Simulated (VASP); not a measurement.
Write the native input for VASP 6.6.1 that does the following.

| Item | Value |
| --- | --- |
| Task | single point |
| Functional | PBE |
| Potentials or basis | VASP PAW PBE potentials, release 64 (Mg, I) |
| Cutoff | 520 eV |
| k mesh | 7 × 7 × 4 |
| Occupations | fermi-dirac, width 0.1 eV |
| Spin | no spin polarisation |
| Dipole correction | no |
| Further INCAR settings | ALGO = Normal; EDIFF = 1e-06; NBANDS = 15 |

The structure of MgI2 lies in POSCAR:

```
MgI2
1.0
    3.7073601341      0.0000000000      0.0000000000
   -1.8536800671      3.2106680571      0.0000000000
    0.0000000000      0.0000000000      6.0048326694
Mg I
1 2
Direct
    0.0000000000      0.0000000000      0.0000000000
    0.3333333333      0.6666666667      0.7239758325
    0.6666666667      0.3333333333      0.2760241675
```

One way to write it, as run:

INCAR

```
PREC = Accurate
ENCUT = 520
EDIFF = 1E-6
ISMEAR = -1
SIGMA = 0.1
LREAL = F
LASPH = T
NELM = 100
ALGO = Normal
ISIF = 2
LWAVE = F
LCHARG = F
GGA = PE
NBANDS = 15
```

KPOINTS

```
regular mesh
0
Gamma
  7 7 4
```

Potentials or basis: VASP PAW PBE potentials, release 64 (Mg, I).

Run with:

```sh
$ cat potpaw_PBE.64/Mg/POTCAR potpaw_PBE.64/I/POTCAR > POTCAR
$ mpirun -np 1 vasp_std > vasp.out
```

Results of the run:

```
Pressure               : 20.0 GPa
Band gap on the k mesh : 2.83 eV (least direct gap 4.03 eV)
```

Caveat: the cell stands under pressure; spin-orbit coupling is left out, which moves the levels of the heavy elements.

It took 32 s on 1 thread of Intel Xeon 8481C, on a shared host, peak memory 0.2 GiB.
